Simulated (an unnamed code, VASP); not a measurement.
**Two plane-wave programs on Ti**

```
CELL_PARAMETERS angstrom
2.44612 -3.37885 0.00000
2.44612 3.37885 0.00000
0.00000 0.00000 2.28914
ATOMIC_POSITIONS crystal
Ti 0.00000 0.00000 0.00000
```

Alike in both runs: task relaxation of cell and atoms; functional PBE; k mesh 4 × 4 × 8; occupations gaussian, width 0.1 eV; no spin polarisation.

```csv
,VASP,unnamed code
version,VASP 6.6.1,unnamed code
potentials or method,"VASP PAW PBE potentials, release 64 (Ti_sv)","scalar-relativistic, plane waves, PAW"
plane-wave cutoff (eV),600,420
valence electrons in the cell,12,12
```

VASP gave:

| Item | Value |
| --- | --- |
| gap on the k mesh at the Fermi level, each at its own relaxed structure (eV) | none |
| relaxed volume (Å³/atom) | 17.78 |
| relaxed length of the cell vector where the two differ most in proportion (Å) | 2.699 |

Problem. Which values does the unnamed code return?

Solution. gap on the k mesh at the Fermi level, each at its own relaxed structure (eV): none; relaxed volume (Å³/atom): 17.72; relaxed length of the cell vector where the two differ most in proportion (Å): 2.426.

A gap of «none» marks a metal or a gap that the smearing closes. One of these differences is far larger than is usual between the two programs; its cause wasn't traced.

The k mesh is coarse, so the values compare programs but aren't converged. Noted on VASP's run: the volume moved by over 15 %.

Run times:

|  | VASP | unnamed code |
| --- | --- | --- |
| wall time | not given | 21 s |
| run on | 1 core | 1 thread |
| processor | AMD EPYC 9R45 (Zen 5) | Arm Neoverse N1 |
| launch command | `mpirun -np 1 vasp_std > vasp.out` | `dft run input.yaml --threads 1 --pin off --max-ram 2560MiB --backend cpu --events-out ev --progress --plain --runs-dir out` |

Each run was timed once on a shared host, so it is rough. The unnamed code's time covers its whole relaxation, of 12 steps. The unnamed code was a development build. These times show the scale of the cost.
